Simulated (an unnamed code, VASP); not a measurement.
# Two plane-wave programs on TaN

```
Ta N
1.0
     5.18500    0.00000    0.00000
    -2.59250    4.49034    0.00000
     0.00000    0.00000    2.90800
Ta N
3 3
Direct
  0.00000 0.00000 0.00000
  0.33333 0.66667 0.50000
  0.66667 0.33333 0.50000
  0.50000 0.00000 0.00000
  0.50000 0.50000 0.00000
  0.00000 0.50000 0.00000
```

Alike in both runs: task single point; functional PBE; k mesh 4 × 4 × 7; occupations gaussian, width 0.05 eV; collinear spin.

|  | VASP | unnamed code |
| --- | --- | --- |
| version | VASP 6.6.1 | unnamed code |
| potentials or method | VASP PAW PBE potentials, release 64 (Ta_pv, N) | scalar-relativistic, plane waves, PAW |
| plane-wave cutoff (eV) | 600 | 420 |
| valence electrons in the cell | 48 | 54 |

VASP gave:

- gap on the k mesh at the Fermi level (eV): none
- pressure (GPa): 11.2
- traceless stress, the component that is largest in VASP (GPa): -0.79
- net moment per atom (μB): 0.00

**Question.** Which values does the unnamed code return?

**Answer.** gap on the k mesh at the Fermi level (eV): none; pressure (GPa): 10.4; traceless stress, the component that is largest in VASP (GPa): -0.96; net moment per atom (μB): 0.00.

A gap of «none» marks a metal or a gap that the smearing closes. With one functional, cell and mesh, what is left measures potentials, basis and numerics. VASP's potentials hold 48 valence electrons a cell and the unnamed code's 54, so a difference there can come from the potentials and not from the codes. The unnamed code's warnings: seeded moment not kept.

Spin-orbit coupling is off throughout.

Time and hardware:

- unnamed code: 1.4 s of wall time on 4 threads of an Intel Xeon Platinum 8559C (Emerald Rapids), started by `dft run input.yaml --threads 4 --pin off --max-ram 6144MiB --backend cpu --events-out ev --progress --plain --runs-dir out`.

Each time is that of a single run on a shared host, so it is rough. A time includes anything else that the run computed. The unnamed code was a development build.
